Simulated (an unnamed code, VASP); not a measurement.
# One calculation of LiMg6Mo, two programs

```
Mo Mg Li
1.0
     4.26483   -0.01552    0.00431
    -0.01088    4.25308    4.48311
     0.01956   -4.30547    4.53414
Mo Mg Li
1 6 1
Direct
  0.00000 0.12263 0.12263
  0.50000 0.35408 0.35408
  0.50000 0.89297 0.89297
  0.50000 0.36744 0.88049
  0.50000 0.88049 0.36744
  0.00000 0.12829 0.62259
  0.00000 0.62259 0.12829
  0.00000 0.63151 0.63151
```

Alike in both runs: task single point; functional BLYP; k mesh 6 × 5 × 5; occupations methfessel-paxton of order 1, width 0.1 eV; no spin polarisation.

|  | VASP | unnamed code |
| --- | --- | --- |
| version | VASP 6.6.1 | unnamed code |
| potentials or method | VASP PAW PBE potentials, release 64 (Mo_sv, Mg, Li_sv) | unnamed-code PAW |
| plane-wave cutoff (eV) | 520 | 420 |
| valence electrons in the cell | 29 | 77 |

```csv
,VASP,unnamed code,unnamed code less VASP
gap on the k mesh at the Fermi level (eV),none,none,-
rms of the force components (eV/Å),0.044,0.045,+0.0016
```

VASP's potentials were made for PBE, not for BLYP. Atom by atom the forces differ by 0.002 eV/Å (rms over components). A gap of «none» marks a metal or a gap that the smearing closes. The functional is the same, so the differences come from potentials, cutoffs and numerics. VASP's potentials hold 29 valence electrons a cell and the unnamed code's 77, so a difference there can come from the potentials and not from the codes.

Noted on VASP's run: the cutoff is under 1.25 times that of the potentials, so the pressure is a little rough.

Run times:

|  | VASP | unnamed code |
| --- | --- | --- |
| wall time | not given | 40 s |
| run on | 1 core | 4 threads |
| processor | Intel Xeon 6975P-C (Granite Rapids) | AMD EPYC (Zen 3) |
| launch command | `mpirun -np 1 vasp_std > vasp.out` | `dft run input.yaml --threads 4 --pin off --max-ram 11264MiB --backend cpu --events-out ev --progress --plain --runs-dir out` |

Each time is that of a single run on a host shared with other jobs, which can slow it. A run may also have computed things that aren't shown. The unnamed code was a development build. These times show the scale of the cost.
